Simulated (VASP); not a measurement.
# Be (P6_3/mmc) in VASP: single point with PBE

Aim: the single point of Be with PBE.

Everything below comes from runs of VASP 6.6.1. Logs are shortened: lines on timing, memory, paths and dates and some standing lists are left out, and cuts for length are marked.

## 1. The cell of the first run

It takes space group P6_3/mmc (No. 194, hexagonal). The conventional cell has a = 2.261 Å, b = 2.261 Å, c = 3.569 Å, α = 90.00°, β = 90.00°, γ = 120.00°. Within 2.9 Å of Be (site symmetry -6m2) lie 12 Be at 2.21 to 2.26 Å.

## 2. Single point, PBE

File INCAR:

```
SYSTEM = Be
  PREC = Accurate
  ENCUT = 600
  EDIFF = 1E-6
  ISMEAR = -1
  SIGMA = 0.05
  LREAL = .False.
  LASPH = .True.
  NELM = 120
  ALGO = Normal
  ISIF = 2
  LWAVE = .False.
  LCHARG = .False.
  GGA = PE
  NBANDS = 9
  GGA_COMPAT = .False.
```

File KPOINTS:

```
Automatic mesh
0
Gamma
  22 22 12
  0 0 0
```

File POSCAR:

```
Be
1.0
    2.2613065234      0.0000000000      0.0000000000
   -1.1306532617      1.9583488950      0.0000000000
    0.0000000000      0.0000000000      3.5690235420
Be
2
Direct
    0.3333333333      0.6666666667      0.2500000000
    0.6666666667      0.3333333333      0.7500000000
```

Potentials or basis: VASP PAW PBE potentials, release 64 (Be).

Launch:

```
$ cat potpaw_PBE.64/Be/POTCAR > POTCAR
$ mpirun -np 1 vasp_std > vasp.out
```

OUTCAR:

```text
SYSTEM = Be
   PREC = Accurate
   ENCUT = 600
   EDIFF = 1E-6
   ISMEAR = -1
   LREAL = .False.
   LASPH = .True.
   NELM = 120
   ISIF = 2
   GGA = PE

 ion  position               nearest neighbor table
   1  0.333  0.667  0.250-   2 2.21   2 2.21   2 2.21   2 2.21   2 2.21   2 2.21
   2  0.667  0.333  0.750-   1 2.21   1 2.21   1 2.21   1 2.21   1 2.21   1 2.21

  LATTYP: Found a hexagonal cell.
 ALAT       =     2.2613065234
 C/A-ratio  =     1.5783015284

  Lattice vectors:

 A1 = (   2.2613065234,   0.0000000000,   0.0000000000)
 A2 = (  -1.1306532617,   1.9583488950,   0.0000000000)
 A3 = (   0.0000000000,   0.0000000000,   3.5690235420)

Analysis of symmetry for initial positions (statically):
=====================================================================
 Subroutine PRICEL returns:
 Original cell was already a primitive cell.

 Routine SETGRP: Setting up the symmetry group for a
 hexagonal supercell.

 Subroutine GETGRP returns: Found 24 space group operations
 (whereof 12 operations were pure point group operations)
 out of a pool of 24 trial point group operations.

The static configuration has the point symmetry D_3d.
 The point group associated with its full space group is D_6h.

Analysis of symmetry for dynamics (positions and initial velocities):
=====================================================================
 Subroutine PRICEL returns:
 Original cell was already a primitive cell.

 Routine SETGRP: Setting up the symmetry group for a
 hexagonal supercell.

 Subroutine GETGRP returns: Found 24 space group operations
 (whereof 12 operations were pure point group operations)
 out of a pool of 24 trial point group operations.

The dynamic configuration has the point symmetry D_3d.
 The point group associated with its full space group is D_6h.

 Subroutine INISYM returns: Found 24 space group operations
 (whereof 12 operations are pure point group operations),
 and found     1 'primitive' translations

----------------------------------------------------------------------------------------

                                     Primitive cell

  volume of cell :      15.8052

  direct lattice vectors                    reciprocal lattice vectors
     2.261306523  0.000000000  0.000000000     0.442222224  0.255317120  0.000000000
    -1.130653262  1.958348895  0.000000000     0.000000000  0.510634240  0.000000000
     0.000000000  0.000000000  3.569023542     0.000000000  0.000000000  0.280188681

  length of vectors
     2.261306523  2.261306523  3.569023542     0.510634240  0.510634240  0.280188681

  position of ions in fractional coordinates (direct lattice)
     0.333333333  0.666666667  0.250000000
     0.666666667  0.333333333  0.750000000

  ion indices of the primitive-cell ions
   primitive index   ion index
                 1           1
                 2           2

----------------------------------------------------------------------------------------

 KPOINTS: Automatic mesh

Automatic generation of k-mesh.
 Grid dimensions read from file:
 generate k-points for:   22   22   12

 Generating k-lattice:

  Cartesian coordinates                     Fractional coordinates (reciprocal lattice)
     0.020101010  0.011605324  0.000000000     0.045454545  0.000000000  0.000000000
     0.000000000  0.023210647  0.000000000     0.000000000  0.045454545  0.000000000
     0.000000000  0.000000000  0.023349057     0.000000000  0.000000000  0.083333333

  Length of vectors
     0.023210647  0.023210647  0.023349057

  Shift w.r.t. Gamma in fractional coordinates (k-lattice)
     0.000000000  0.000000000  0.000000000

 Subroutine IBZKPT returns following result:
 ===========================================

 Found    364 irreducible k-points:

 Following reciprocal coordinates:
            Coordinates               Weight
  0.000000  0.000000  0.000000      1.000000
  0.045455  0.000000  0.000000      6.000000
  0.090909  0.000000  0.000000      6.000000
  0.136364 -0.000000  0.000000      6.000000
  0.181818  0.000000  0.000000      6.000000
  0.227273 -0.000000  0.000000      6.000000
[... 16 lines left out ...]
  0.090909  0.090909  0.000000      6.000000
  0.136364  0.090909  0.000000     12.000000
 [... further k-points ...]
   k-points           NKPTS =    364   k-points in BZ     NKDIM =    364   number of bands    NBANDS=      9
   number of dos      NEDOS =    301   number of ions     NIONS =      2
   total plane-waves  NPLWV =   9720
   dimension x,y,z NGX =    18 NGY =   18 NGZ =   30
   dimension x,y,z NGXF=    36 NGYF=   36 NGZF=   60
   ions per type =               2
   NGX,Y,Z   is equivalent  to a cutoff of  13.23, 13.23, 13.97 a.u.
   NGXF,Y,Z  is equivalent  to a cutoff of  26.47, 26.47, 27.95 a.u.
 SYSTEM =  Be
   PREC   = accura    normal or accurate (medium, high low for compatibility)
   ISTART =      0    job   : 0-new  1-cont  2-samecut
   ICHARG =      2    charge: 1-file 2-atom 10-const
   ISPIN  =      1    spin polarized calculation?
   LNONCOLLINEAR =      F non collinear calculations
   LSORBIT =      F    spin-orbit coupling
   LASPH  =      T    aspherical Exc in radial PAW
   ENCUT  =  600.0 eV  44.10 Ry    6.64 a.u.   4.52  4.52  7.13*2*pi/ulx,y,z
   NELM   =    120;   NELMIN=  2; NELMDL= -5     # of ELM steps
   EDIFF  = 0.1E-05   stopping-criterion for ELM
   LREAL  =      F    real-space projection
   EDIFFG = 0.1E-04   stopping-criterion for IOM
   NSW    =      0    number of steps for IOM
   IBRION =     -1    ionic relax: 0-MD 1-quasi-New 2-CG
   NFREE  =      0    steps in history (QN), initial steepest desc. (CG)
   ISIF   =      2    stress and relaxation
   ISYM   =      2    0-nonsym 1-usesym 2-fastsym
   POTIM  = 0.5000    time-step for ionic-motion
   TEBEG  =    0.0;   TEEND  =   0.0 temperature during run
   PSTRESS=    0.0 pullay stress
   NELECT =       4.0000    total number of electrons
   NUPDOWN=      -1.0000    fix difference up-down
   EMIN   =  10.00;   EMAX   =-10.00  energy-range for DOS
   EFERMI =   0.00;   METHOD = LEGACY
   ISMEAR =    -1;   SIGMA  =   0.05  broadening in eV -4-tet -1-fermi 0-gaus
   EFERMI_NEDOS =   21; number of points for ismear=-14 and -15
   IALGO  =     38    algorithm
   IMIX   =      4    mixing-type and parameters
     AMIX     =   0.40;   BMIX     =  1.00
     AMIX_MAG =   1.60;   BMIX_MAG =  1.00
  volume/ion in A,a.u.               =       7.90        53.33
  Fermi-wavevector in a.u.,A,eV,Ry     =   1.035528  1.956864 14.589776  1.072318
  Thomas-Fermi vector in A             =   2.169876
   LORBIT       =      0    0 simple, 1 ext, 2 COOP (PROOUT), +10 PAW based schemes
   GGA     = PE    functional components
   LHFCALC =     F    Hartree Fock is set to
   AEXX    =    0.0000 exact exchange contribution
   IVDW    =     0    specifies the selected vdW correction
   LEPSILON=     F    determine dielectric tensor
   LRPA    =     F    only Hartree local field effects (RPA)
 non-spin polarized calculation
  energy-cutoff  :      600.00
  volume of cell :       15.81
 maximum number of plane-waves:       546
   NGX =  9   NGY =  9   NGZ = 15

 number of electron       4.0000000 magnetization

 Free energy of the ion-electron system (eV)
  ---------------------------------------------------
  ext. energy  EPLUGINS =         0.00000000
  ---------------------------------------------------
  free energy    TOTEN  =        -7.53518875 eV

  energy without entropy =       -7.53417816  energy(sigma->0) =       -7.53468345

 E-fermi :   7.2080     XC(G=0): -10.6072

 val. band max:        7.1985383356   @ k =   0.2727   0.2727   0.0833
 cond. band min:       7.2588719851   @ k =   0.2273   0.1818   0.0000
 fundamental gap:      0.0603336496
 Fermi energy:         7.2080313791

 k-point     1 :       0.0000    0.0000    0.0000
  band No.  band energies     occupation
      1      -4.3252      2.00000
      2       2.5643      2.00000
      3       8.1024      0.00000
      4      23.0777      0.00000
      5      23.0777      0.00000
      6      25.9129      0.00000
      7      25.9129      0.00000
      8      27.9092      0.00000
      9      34.1747      0.00000

 k-point     2 :       0.0455    0.0000    0.0000
  band No.  band energies     occupation
      1      -4.2657      2.00000
      2       2.6424      2.00000
      3       8.1205      0.00000
      4      22.5703      0.00000
      5      22.6847      0.00000
      6      25.9190      0.00000
      7      26.1300      0.00000
      8      27.8033      0.00000
      9      33.0662      0.00000

 k-point     3 :       0.0909    0.0000    0.0000
  band No.  band energies     occupation
      1      -4.0871      2.00000
      2       2.8763      2.00000
      3       8.1724      0.00000
      4      21.2635      0.00000
      5      21.8280      0.00000
      6      25.8944      0.00000
      7      26.4326      0.00000
      8      27.4475      0.00000
      9      31.3732      0.00000

 k-point     4 :       0.1364   -0.0000    0.0000
  band No.  band energies     occupation
      1      -3.7892      2.00000
      2       3.2657      2.00000
      3       8.2487      0.00000
      4      19.5399      0.00000
      5      20.8539      0.00000
      6      25.7632      0.00000
      7      26.4729      0.00000
      8      26.7331      0.00000
      9      29.5573      0.00000
[... 205 lines left out ...]
 k-point    22 :       0.4545    0.0455    0.0000
  band No.  band energies     occupation
      1       1.8968      2.00000
      2       4.1499      2.00000
      3      10.5042      0.00000
      4      13.6952      0.00000
      5      13.8076      0.00000
      6      15.3494      0.00000
      7      18.1769      0.00000
      8      23.8836      0.00000
      9      27.0563      0.00000

 k-point    23 :       0.0909    0.0909    0.0000
  band No.  band energies     occupation
      1      -3.6102      2.00000
      2       3.4990      2.00000
      3       8.2947      0.00000
      4      19.1409      0.00000
      5      19.6953      0.00000
      6      25.7881      0.00000
      7      26.1612      0.00000
      8      26.3322      0.00000
      9      30.2289      0.00000

 k-point    24 :       0.1364    0.0909    0.0000
  band No.  band energies     occupation
      1      -3.1925      2.00000
      2       4.0422      2.00000
      3       8.3759      0.00000
      4      17.4398      0.00000
      5      18.7033      0.00000
      6      25.2360      0.00000
      7      25.3185      0.00000
      8      25.6688      0.00000
      9      29.5199      0.00000

 [... further k-points ...]
[... 5 lines left out ...]
  --------------------------------------------------------------------------------------
  -------------------------------------------------------------------------------------
  Total        0.0178955      0.0178955      0.0199043     -0.0000000      0.0000000     -0.0000000
  in kB        1.8140763      1.8140763      2.0177051     -0.0000000      0.0000000     -0.0000000
  external PRESSURE =       1.8819526 kB  Pullay stress =       0.0000000 kB

 VOLUME and BASIS-vectors are now :
 -----------------------------------------------------------------------------
  energy-cutoff  :      600.00
  volume of cell :       15.81
      direct lattice vectors                 reciprocal lattice vectors
     2.261306523  0.000000000  0.000000000     0.442222224  0.255317120  0.000000000
    -1.130653262  1.958348895  0.000000000     0.000000000  0.510634240  0.000000000
     0.000000000  0.000000000  3.569023542     0.000000000  0.000000000  0.280188681

 POSITION                                       TOTAL-FORCE (eV/Angst)
 -----------------------------------------------------------------------------------
     -0.00000      1.30557      0.89226         0.000000     -0.000000      0.000000
      1.13065      0.65278      2.67677        -0.000000      0.000000      0.000000
 -----------------------------------------------------------------------------------
    total drift:                                0.000000     -0.000000      0.000000

  FREE ENERGIE OF THE ION-ELECTRON SYSTEM (eV)
  ---------------------------------------------------
  free  energy   TOTEN  =        -7.5351887495 eV

  energy  without entropy=       -7.5341781579  energy(sigma->0) =       -7.53468345
```

It took 30 s on 1 thread of Intel Xeon 8481C, shared host; peak memory 0.17 GiB.

What came out:

```
Free energy            : -7.5352 eV
Pressure               : 0.2 GPa
Band gap on the k mesh : zero (bands 2 and 3 overlap by 1.93 eV)
```

Levels at points of the mesh, in eV from the Fermi level:
```tsv
k point	band 1	band 2	band 3	band 4	band 5
(0.00, 0.00, 0.00)	-11.53	-4.64	0.89	15.87	15.87
(0.50, 0.00, 0.00)	-5.18	-3.30	3.45	6.31	6.55
(0.00, 0.00, 0.50)	-9.38	-9.38	10.47	10.47	17.51
(0.50, 0.00, 0.50)	-3.80	-3.80	1.40	1.40	11.87
```

The gap in the log of VASP goes by the Fermi energy; the results here count the filled bands.